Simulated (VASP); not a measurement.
Crystal: ZrSi2.

```
CELL_PARAMETERS angstrom
1.94854 -7.00664 0.00000
1.94854 7.00664 0.00000
0.00000 0.00000 3.77215
ATOMIC_POSITIONS crystal
Zr 0.59822 0.40178 0.75000
Zr 0.40178 0.59822 0.25000
Si 0.93437 0.06563 0.75000
Si 0.06563 0.93437 0.25000
Si 0.24102 0.75898 0.75000
Si 0.75898 0.24102 0.25000
```

The cell was generated, and may not be a known phase.

| Quantity | Value |
| --- | --- |
| Program | VASP 6.6.1 |
| Task | relaxation of cell and atoms |
| Functional | PBE |
| Potentials or basis | VASP PAW PBE potentials, release 64 (Zr_sv, Si) |
| Cutoff | 600 eV |
| k mesh | 4 × 4 × 4 |
| Occupations | gaussian, width 0.2 eV |
| Spin | no spin polarisation |

At the start: pressure -3.9 GPa; volume 17.17 Å³/atom.

How do energy, volume and symmetry change on relaxing?

Over 10 steps the energy falls by 79.0 meV/atom and the volume is 16.75 Å³/atom (-2.4 %); space group Cmcm (No. 63, to 0.1 Å) before and after.

The path:
| step | energy change (eV) | largest force (eV/Å) | pressure (GPa) | volume (Å³) |
| --- | --- | --- | --- | --- |
| 1 | 0.0000 | 0.8530 | -3.95 | 103.00 |
| 2 | -0.2301 | 0.7190 | 3.98 | 96.80 |
| 3 | -0.2307 | 0.7095 | 4.56 | 96.43 |
| 4 | -0.4087 | 0.4823 | 2.61 | 98.17 |
| 5 | -0.4516 | 0.3359 | 1.47 | 99.43 |
| 6 | -0.4520 | 0.3665 | 1.36 | 99.57 |
| 7 | -0.4671 | 0.2179 | -1.10 | 101.43 |
| 8 | -0.4676 | 0.2242 | -0.77 | 101.16 |
| 9 | -0.4741 | 0.0951 | -0.04 | 100.62 |
| 10 | -0.4743 | 0.0659 | 0.13 | 100.50 |

Final structure:
```
CELL_PARAMETERS angstrom
1.86342 -7.27373 0.00000
1.86342 7.27373 0.00000
0.00000 0.00000 3.70737
ATOMIC_POSITIONS crystal
Zr 0.60424 0.39576 0.75000
Zr 0.39576 0.60424 0.25000
Si 0.94570 0.05431 0.75000
Si 0.05431 0.94570 0.25000
Si 0.24955 0.75045 0.75000
Si 0.75045 0.24955 0.25000
```

Caveat: the k points lie up to 0.44 Å⁻¹ apart in the final cell, too coarse for converged energies and pressures of a metal; the relaxation stopped at a loose force limit of 0.08 eV/Å, so its end isn't a converged minimum.

The PBE cell relaxation behind this (6 atoms in its input) needed 11 min on one MPI rank of AMD EPYC 7R13 (Zen 3). Launch command: `mpirun -np 1 vasp_std > vasp.out`. The host was shared, so the time is rough.
